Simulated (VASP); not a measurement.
# BiIr (zincblende type) (F-43m) in VASP: further runs

The runs below take BiIr (zincblende type) through single point, with PBE.

All numbers are computed with VASP 6.6.1; they aren't measurements. Logs are shortened: lines on timing, memory, paths and dates and some standing lists are left out, and cuts for length are marked.

### Step 1. The cell of the first run

The structure is cubic, space group F-43m (No. 216). The conventional cell has a = 6.255 Å, b = 6.255 Å, c = 6.255 Å, α = 90.00°, β = 90.00°, γ = 90.00°. Ir (site symmetry -43m) has 4 Bi at 2.71 Å within 3.6 Å. Within 3.6 Å of Bi (site symmetry -43m) lie 4 Ir at 2.71 Å.

### Step 2. Single point, PBE (30.58 Å³/atom)

Input file INCAR:

```
  PREC = Accurate
  ENCUT = 520
  EDIFF = 1E-7
  ISMEAR = -1
  SIGMA = 0.03
  LREAL = F
  LASPH = T
  NELM = 100
  ALGO = Normal
  ISIF = 2
  LWAVE = F
  LCHARG = T
  GGA = PE
  LELF = T
  LVHAR = T
  NBANDS = 19
```

Input file KPOINTS:

```
regular mesh
0
Gamma
  11 11 11
```

Input file POSCAR:

```
BiIr
1.0
    0.0000000000      3.1272777397      3.1272777397
    3.1272777397      0.0000000000      3.1272777397
    3.1272777397      3.1272777397      0.0000000000
Ir Bi
1 1
Direct
    0.0000000000      0.0000000000      0.0000000000
    0.2500000000      0.2500000000      0.2500000000
```

Potentials or basis: VASP PAW PBE potentials, release 64 (Ir, Bi_d).

Run with:

```
$ cat potpaw_PBE.64/Ir/POTCAR potpaw_PBE.64/Bi_d/POTCAR > POTCAR
$ mpirun -np 1 vasp_std > vasp.out
```

OUTCAR:

```text
PREC = Accurate
   ENCUT = 520
   EDIFF = 1E-7
   ISMEAR = -1
   LREAL = F
   LASPH = T
   NELM = 100
   ISIF = 2
   GGA = PE

 ion  position               nearest neighbor table
   1  0.000  0.000  0.000-   2 2.71   2 2.71   2 2.71   2 2.71
   2  0.250  0.250  0.250-   1 2.71   1 2.71   1 2.71   1 2.71

  LATTYP: Found a face centered cubic cell.
 ALAT       =     6.2545554794

  Lattice vectors:

 A1 = (   0.0000000000,   3.1272777397,   3.1272777397)
 A2 = (   3.1272777397,   0.0000000000,   3.1272777397)
 A3 = (   3.1272777397,   3.1272777397,   0.0000000000)

Analysis of symmetry for initial positions (statically):
=====================================================================
 Subroutine PRICEL returns:
 Original cell was already a primitive cell.

 Routine SETGRP: Setting up the symmetry group for a
 face centered cubic supercell.

 Subroutine GETGRP returns: Found 24 space group operations
 (whereof 24 operations were pure point group operations)
 out of a pool of 48 trial point group operations.

The static configuration has the point symmetry T_d .

Analysis of symmetry for dynamics (positions and initial velocities):
=====================================================================
 Subroutine PRICEL returns:
 Original cell was already a primitive cell.

 Routine SETGRP: Setting up the symmetry group for a
 face centered cubic supercell.

 Subroutine GETGRP returns: Found 24 space group operations
 (whereof 24 operations were pure point group operations)
 out of a pool of 48 trial point group operations.

The dynamic configuration has the point symmetry T_d .

 Subroutine INISYM returns: Found 24 space group operations
 (whereof 24 operations are pure point group operations),
 and found     1 'primitive' translations

----------------------------------------------------------------------------------------

                                     Primitive cell

  volume of cell :      61.1687

  direct lattice vectors                    reciprocal lattice vectors
     0.000000000  3.127277740  3.127277740    -0.159883465  0.159883465  0.159883465
     3.127277740  0.000000000  3.127277740     0.159883465 -0.159883465  0.159883465
     3.127277740  3.127277740  0.000000000     0.159883465  0.159883465 -0.159883465

  length of vectors
     4.422638593  4.422638593  4.422638593     0.276926284  0.276926284  0.276926284

[... 66 lines left out ...]
   dimension x,y,z NGXF=    72 NGYF=   72 NGZF=   72
   ions per type =               1   1
   NGX,Y,Z   is equivalent  to a cutoff of  13.53, 13.53, 13.53 a.u.
   NGXF,Y,Z  is equivalent  to a cutoff of  27.06, 27.06, 27.06 a.u.
 SYSTEM =  unknown system
   PREC   = accura    normal or accurate (medium, high low for compatibility)
   ISTART =      0    job   : 0-new  1-cont  2-samecut
   ICHARG =      2    charge: 1-file 2-atom 10-const
   ISPIN  =      1    spin polarized calculation?
   LNONCOLLINEAR =      F non collinear calculations
   LSORBIT =      F    spin-orbit coupling
   LASPH  =      T    aspherical Exc in radial PAW
   ENCUT  =  520.0 eV  38.22 Ry    6.18 a.u.   8.22  8.22  8.22*2*pi/ulx,y,z
   NELM   =    100;   NELMIN=  2; NELMDL= -5     # of ELM steps
   EDIFF  = 0.1E-06   stopping-criterion for ELM
   LREAL  =      F    real-space projection
   EDIFFG = 0.1E-05   stopping-criterion for IOM
   NSW    =      0    number of steps for IOM
   IBRION =     -1    ionic relax: 0-MD 1-quasi-New 2-CG
   NFREE  =      0    steps in history (QN), initial steepest desc. (CG)
   ISIF   =      2    stress and relaxation
   ISYM   =      2    0-nonsym 1-usesym 2-fastsym
   POTIM  = 0.5000    time-step for ionic-motion
   TEBEG  =    0.0;   TEEND  =   0.0 temperature during run
   PSTRESS=    0.0 pullay stress
   NELECT =      24.0000    total number of electrons
   NUPDOWN=      -1.0000    fix difference up-down
   EMIN   =  10.00;   EMAX   =-10.00  energy-range for DOS
   EFERMI =   0.00;   METHOD = LEGACY
   ISMEAR =    -1;   SIGMA  =   0.03  broadening in eV -4-tet -1-fermi 0-gaus
   EFERMI_NEDOS =   21; number of points for ismear=-14 and -15
   IALGO  =     38    algorithm
   IMIX   =      4    mixing-type and parameters
     AMIX     =   0.40;   BMIX     =  1.00
     AMIX_MAG =   1.60;   BMIX_MAG =  1.00
  volume/ion in A,a.u.               =      30.58       206.39
  Fermi-wavevector in a.u.,A,eV,Ry     =   1.198493  2.264823 19.543207  1.436385
  Thomas-Fermi vector in A             =   2.334380
   LORBIT       =      0    0 simple, 1 ext, 2 COOP (PROOUT), +10 PAW based schemes
   GGA     = PE    functional components
[... 5 lines left out ...]
 non-spin polarized calculation
  energy-cutoff  :      520.00
  volume of cell :       61.17
 maximum number of plane-waves:      1670
 NGX is ok and might be reduce to    36

 number of electron      23.9999998 magnetization

 Free energy of the ion-electron system (eV)
  ---------------------------------------------------
  ext. energy  EPLUGINS =         0.00000000
  ---------------------------------------------------
  free energy    TOTEN  =       -11.39621539 eV

  energy without entropy =      -11.39208361  energy(sigma->0) =      -11.39414950

 E-fermi :   4.6599     XC(G=0):  -9.6308

 val. band max:        4.6568823799   @ k =  -0.4545   0.3636   0.0000
 cond. band min:       4.6798821109   @ k =  -0.4545   0.4545   0.0000
 fundamental gap:      0.0229997310
 Fermi energy:         4.6598752161

 k-point     1 :       0.0000    0.0000    0.0000
  band No.  band energies     occupation
      1     -17.9089      2.00000
      2     -17.9089      2.00000
      3     -17.9089      2.00000
      4     -17.8730      2.00000
      5     -17.8730      2.00000
      6      -7.0239      2.00000
[... 505 lines left out ...]
      6      -6.5073      2.00000
[... 11 lines left out ...]
     18      12.2468      0.00000
     19      14.6374      0.00000

 [... further k-points ...]
[... 5 lines left out ...]
  --------------------------------------------------------------------------------------
  -------------------------------------------------------------------------------------
  Total       -1.6127721     -1.6127721     -1.6127721     -0.0000000      0.0000000     -0.0000000
  in kB      -42.2429501    -42.2429501    -42.2429501     -0.0000000      0.0000000     -0.0000000
  external PRESSURE =     -42.2429501 kB  Pullay stress =       0.0000000 kB

 VOLUME and BASIS-vectors are now :
 -----------------------------------------------------------------------------
  energy-cutoff  :      520.00
  volume of cell :       61.17
      direct lattice vectors                 reciprocal lattice vectors
     0.000000000  3.127277740  3.127277740    -0.159883465  0.159883465  0.159883465
     3.127277740  0.000000000  3.127277740     0.159883465 -0.159883465  0.159883465
     3.127277740  3.127277740  0.000000000     0.159883465  0.159883465 -0.159883465

 POSITION                                       TOTAL-FORCE (eV/Angst)
 -----------------------------------------------------------------------------------
      0.00000      0.00000      0.00000        -0.000000     -0.000000     -0.000000
      1.56364      1.56364      1.56364         0.000000      0.000000      0.000000
 -----------------------------------------------------------------------------------
    total drift:                                0.000000      0.000000      0.000000

  FREE ENERGIE OF THE ION-ELECTRON SYSTEM (eV)
  ---------------------------------------------------
  free  energy   TOTEN  =       -11.3962153865 eV

  energy  without entropy=      -11.3920836051  energy(sigma->0) =      -11.39414950
```

stdout:

```text
POSCAR found type information on POSCAR IrBi
 POSCAR found :  2 types and       2 ions
 scaLAPACK will be used
 LDA part: xc-table for (Slater+PW92), standard interpolation
 POSCAR, INCAR and KPOINTS ok, starting setup
 FFT: planning ... GRIDC
 FFT: planning ... GRID_SOFT
 FFT: planning ... GRID
 WAVECAR not read
 entering main loop
```

It took 1.7 min on 1 thread of AMD EPYC 7R43 (Zen 3), shared host; peak memory 0.21 GiB.

What came out:

```
Free energy            : -11.3962 eV
Pressure               : -4.2 GPa
Band gap on the k mesh : zero (bands 12 and 13 overlap by 2.51 eV)
```

Caveat: the cell stands under tension; spin-orbit coupling is left out, which moves the levels of the heavy elements.

### Step 3. Single point, PBE (27.14 Å³/atom)

This run uses another cell than the first one, of 27.14 Å³/atom.

Input file INCAR:

```
PREC = Accurate ; ENCUT = 520
EDIFF = 1E-6 ; ISMEAR = -1
SIGMA = 0.03 ; LREAL = False
LASPH = True ; NELM = 80
ALGO = Normal ; ISIF = 2
LWAVE = False ; LCHARG = False
GGA = PE ; NBANDS = 19
```

Input file KPOINTS:

```
Automatic mesh
0
Gamma
  11 11 11
```

Input file POSCAR:

```
BiIr
1.0
    0.0000000000      3.0050435135      3.0050435135
    3.0050435135      0.0000000000      3.0050435135
    3.0050435135      3.0050435135      0.0000000000
Ir Bi
1 1
Direct
    0.0000000000      0.0000000000      0.0000000000
    0.2500000000      0.2500000000      0.2500000000
```

Potentials or basis: VASP PAW PBE potentials, release 64 (Ir, Bi_d).

Run with:

```
$ cat potpaw_PBE.64/Ir/POTCAR potpaw_PBE.64/Bi_d/POTCAR > POTCAR
$ mpirun -np 1 vasp_std > vasp.out
```

OUTCAR:

```text
PREC = Accurate
   ENCUT = 520
   EDIFF = 1E-6
   ISMEAR = -1
   LREAL = False
   LASPH = True
   NELM = 80
   ISIF = 2
   GGA = PE

 ion  position               nearest neighbor table
   1  0.000  0.000  0.000-   2 2.60   2 2.60   2 2.60   2 2.60
   2  0.250  0.250  0.250-   1 2.60   1 2.60   1 2.60   1 2.60

  LATTYP: Found a face centered cubic cell.
 ALAT       =     6.0100870270

  Lattice vectors:

 A1 = (   0.0000000000,   3.0050435135,   3.0050435135)
 A2 = (   3.0050435135,   0.0000000000,   3.0050435135)
 A3 = (   3.0050435135,   3.0050435135,   0.0000000000)
[... 187 lines left out ...]
      5     -16.7114      2.00000
      6      -6.3954      2.00000
[... 505 lines left out ...]
      6      -5.7444      2.00000
[... 11 lines left out ...]
     18      14.1188      0.00000
     19      16.2968      0.00000

 [... further k-points ...]
[... 5 lines left out ...]
  --------------------------------------------------------------------------------------
  -------------------------------------------------------------------------------------
  Total        2.0845174      2.0845174      2.0845174      0.0000000      0.0000000     -0.0000000
  in kB       61.5366455     61.5366455     61.5366455      0.0000000      0.0000000     -0.0000000
  external PRESSURE =      61.5366455 kB  Pullay stress =       0.0000000 kB

 VOLUME and BASIS-vectors are now :
 -----------------------------------------------------------------------------
  energy-cutoff  :      520.00
  volume of cell :       54.27
      direct lattice vectors                 reciprocal lattice vectors
     0.000000000  3.005043513  3.005043513    -0.166386942  0.166386942  0.166386942
     3.005043513  0.000000000  3.005043513     0.166386942 -0.166386942  0.166386942
     3.005043513  3.005043513  0.000000000     0.166386942  0.166386942 -0.166386942

 POSITION                                       TOTAL-FORCE (eV/Angst)
 -----------------------------------------------------------------------------------
      0.00000      0.00000      0.00000        -0.000000     -0.000000     -0.000000
      1.50252      1.50252      1.50252         0.000000      0.000000      0.000000
 -----------------------------------------------------------------------------------
    total drift:                                0.000000      0.000000      0.000000

  FREE ENERGIE OF THE ION-ELECTRON SYSTEM (eV)
  ---------------------------------------------------
  free  energy   TOTEN  =       -11.3787177846 eV

  energy  without entropy=      -11.3740496322  energy(sigma->0) =      -11.37638371
```

stdout:

```text
POSCAR found type information on POSCAR IrBi
 POSCAR found :  2 types and       2 ions
 scaLAPACK will be used
 LDA part: xc-table for (Slater+PW92), standard interpolation
 POSCAR, INCAR and KPOINTS ok, starting setup
 FFT: planning ... GRIDC
 FFT: planning ... GRID_SOFT
 FFT: planning ... GRID
 WAVECAR not read
 entering main loop
```

Run time: 36 s. Hardware: 1 thread of Intel Xeon Platinum 8488C (Sapphire Rapids), shared host; peak memory 0.2 GiB.

Results:

| Quantity | Value |
| --- | --- |
| Free energy | -11.3787 eV |
| Pressure | 6.2 GPa |
| Band gap on the k mesh | zero (bands 12 and 13 overlap by 3.25 eV) |

Caveat: the cell stands under pressure; spin-orbit coupling is left out, which moves the levels of the heavy elements.

### Step 4. Single point, PBE (29.72 Å³/atom)

This run uses another cell than the first one, of 29.72 Å³/atom.

Input file INCAR:

```
SYSTEM = BiIr
PREC     = Accurate       ! precision mode
ENCUT    = 520            ! plane-wave cutoff, eV
EDIFF    = 1E-6           ! SCF threshold, eV
ISMEAR   = -1             ! smearing method
SIGMA    = 0.03           ! smearing width, eV
LREAL    = .FALSE.        ! projectors in reciprocal space
LASPH    = .TRUE.         ! aspherical terms in the spheres
NELM     = 100            ! most SCF steps
ALGO     = Normal         ! electronic algorithm
ISIF     = 2              ! what is computed and relaxed
LWAVE    = .FALSE.        ! write WAVECAR
LCHARG   = .FALSE.        ! write CHGCAR
GGA      = PE             ! functional
NBANDS   = 19             ! bands
```

Input file KPOINTS:

```
Automatic mesh
0
G
  11 11 11
  0 0 0
```

Input file POSCAR:

```
BiIr
1.0
    0.0000000000      3.0974923324      3.0974923324
    3.0974923324      0.0000000000      3.0974923324
    3.0974923324      3.0974923324      0.0000000000
Ir Bi
1 1
Direct
    0.0000000000      0.0000000000      0.0000000000
    0.2500000000      0.2500000000      0.2500000000
```

Run with:

```
$ cat potpaw_PBE.64/Ir/POTCAR potpaw_PBE.64/Bi_d/POTCAR > POTCAR
$ mpirun -np 1 vasp_std > vasp.out
```

Run time: 37 s. Hardware: 1 thread of Intel Xeon 8481C, shared host; peak memory 0.24 GiB.

The run converged. Its results:

```
Free energy            : -11.4310 eV
Pressure               : -2.3 GPa
Band gap on the k mesh : zero (bands 12 and 13 overlap by 2.68 eV)
```

Levels at points of the mesh, in eV from the Fermi level:
| k point | band 10 | band 11 | band 12 | band 13 | band 14 | band 15 |
| --- | --- | --- | --- | --- | --- | --- |
| (0.00, 0.00, 0.00) | -1.47 | -1.47 | 2.08 | 4.63 | 4.63 | 4.63 |

Caveat: spin-orbit coupling is left out, which moves the levels of the heavy elements.

### Step 5. Overview

```csv
cell,gap on the mesh (eV),pressure (GPa)
"a = 4.423 Å, angles 60.0°, 2 atoms",none,-4.2
"a = 4.250 Å, angles 60.0°, 2 atoms",none,6.2
"a = 4.381 Å, angles 60.0°, 2 atoms",none,-2.3
```

Alike in all rows: task single point; level PBE; potentials or basis VASP PAW PBE potentials, release 64 (Ir, Bi_d); no spin polarisation; k mesh 11 × 11 × 11; cutoff (eV) 520; smearing fermi-dirac 0.03 eV.

Caveats: spin-orbit coupling is left out, which moves the levels of the heavy elements; the cell stands under tension (at least some runs); the cell stands under pressure (at least some runs).

Absolute energies hang on the potentials; compare differences alone.

The gap in the log of VASP goes by the Fermi energy; the results here count the filled bands.